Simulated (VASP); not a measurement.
Wanted: the native input for a VASP 6.6.1 run.

- Task: single point
- Functional: PBE
- Dispersion: D3(BJ)
- Potentials or basis: VASP PAW PBE potentials, release 64 (Au, B, F)
- Cutoff: 520 eV
- k mesh: 4 × 4 × 1
- Occupations: gaussian, width 0.1 eV
- Spin: no spin polarisation
- Dipole correction: yes
- Further INCAR settings: ALGO = Normal; EDIFF = 1e-06; NBANDS = 92; NELMDL = -8

The structure of BAu12F3 lies in POSCAR:

```
BAu12F3
1.0
    5.8027911561      0.0000000000      0.0000000000
   -2.9013955780      5.0253645540      0.0000000000
    0.0000000000      0.0000000000     22.7379591388
Au B F
12 1 3
Direct
    0.3333333333      0.1666666667      0.3518345666
    0.3333333333      0.6666666667      0.3518345666
    0.8333333333      0.1666666667      0.3518345666
    0.8333333333      0.6666666667      0.3518345666
    0.6666438233      0.3333190322      0.4617012395
    0.6666752089      0.8333561767      0.4617012395
    0.1666666667      0.3333333333      0.4614575930
    0.1666809678      0.8333247911      0.4617012395
   -0.0000701270      0.4997955030      0.5712927021
    0.0002044970      0.0001343700      0.5712927021
    0.4998656300      0.5000701270      0.5712927021
    0.5000000000      0.0000000000      0.5718368917
    0.1666666667      0.3333333333      0.7211254782
   -0.0466139572      0.0924324357      0.7215752885
    0.1390463930      0.5466139572      0.7215752885
    0.4075675643      0.3609536070      0.7215752885
```

The input as run:

INCAR

```
PREC     = Accurate       # precision mode
ENCUT    = 520            # plane-wave cutoff, eV
EDIFF    = 1E-6           # SCF threshold, eV
ISMEAR   = 0              # smearing method
SIGMA    = 0.1            # smearing width, eV
LREAL    = False          # projectors in reciprocal space
LASPH    = True           # aspherical terms in the spheres
NELM     = 120            # most SCF steps
ALGO     = Normal         # electronic algorithm
ISIF     = 2              # what is computed and relaxed
LWAVE    = False          # write WAVECAR
LCHARG   = False          # write CHGCAR
LDIPOL   = True         
IDIPOL   = 3            
DIPOL    = 0.5 0.5 0.527
GGA      = PE             # functional
IVDW     = 12             # dispersion correction
NBANDS   = 92             # bands
GGA_COMPAT= False        
NELMDL   = -8
```

KPOINTS

```
Automatic mesh
0
Gamma
  4 4 1
```

Potentials or basis: VASP PAW PBE potentials, release 64 (Au, B, F).

Command:

```console
$ cat potpaw_PBE.64/Au/POTCAR potpaw_PBE.64/B/POTCAR potpaw_PBE.64/F/POTCAR > POTCAR
$ mpirun -np 1 vasp_std > vasp.out
```

Results of the run:

- Largest force: 0.226 eV/Å
- Band gap on the k mesh: zero (bands 78 and 79 overlap by 0.73 eV)
- Dispersion energy per atom: -0.343 eV

Caveat: spin-orbit coupling is left out, which moves the levels of the heavy elements.

Run time: 26 min on 1 thread of Intel Xeon 8259CL (shared host), peak memory 0.89 GiB.
